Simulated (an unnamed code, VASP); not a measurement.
**One calculation of SnO, two programs**

```
Sn O
1.0
     3.82056   -0.00001    0.00000
     0.00001    3.82056    0.00000
     0.00000    0.00000   22.22811
Sn O
4 4
Direct
  0.75000 0.25000 0.20245
  0.25000 0.75000 0.30880
  0.25000 0.75000 0.50000
  0.75000 0.25000 0.60635
  0.25000 0.25000 0.25562
  0.75000 0.75000 0.25562
  0.75000 0.75000 0.55318
  0.25000 0.25000 0.55318
```

Alike in both runs: task single point; functional PBE; dispersion D3(BJ); k mesh 7 × 7 × 1; occupations gaussian, width 0.05 eV; no spin polarisation.

```csv
,VASP,unnamed code
version,VASP 6.6.1,unnamed code
potentials or method,"VASP PAW PBE potentials, release 64 (Sn_d, O)","scalar-relativistic, plane waves, PAW"
plane-wave cutoff (eV),520,420
valence electrons in the cell,80,80
```

|  | VASP | unnamed code | unnamed code less VASP |
| --- | --- | --- | --- |
| gap on the k mesh at the Fermi level (eV) | 2.44 | 2.45 | +0.007 |
| least direct gap on the mesh (eV) | 2.56 | 2.59 | +0.038 |
| rms of the force components (eV/Å) | 0.022 | 0.019 | -0.0031 |

The unnamed code's warnings: structure snapped to symmetry.

How long it took:

|  | VASP | unnamed code |
| --- | --- | --- |
| wall time | not given | 13 s |
| run on | 1 core | 1 thread |
| processor | AMD EPYC 7R13 (Zen 3) | AMD EPYC 7R43 (Zen 3) |
| launch command | `mpirun -np 1 vasp_std > vasp.out` | `dft run input.yaml --threads 1 --pin off --max-ram 3072MiB --backend cpu --events-out ev --progress --plain --runs-dir out` |

Each run was timed once on a host shared with other jobs, which can slow it. A time includes anything else that the run computed. The unnamed code was a development build.
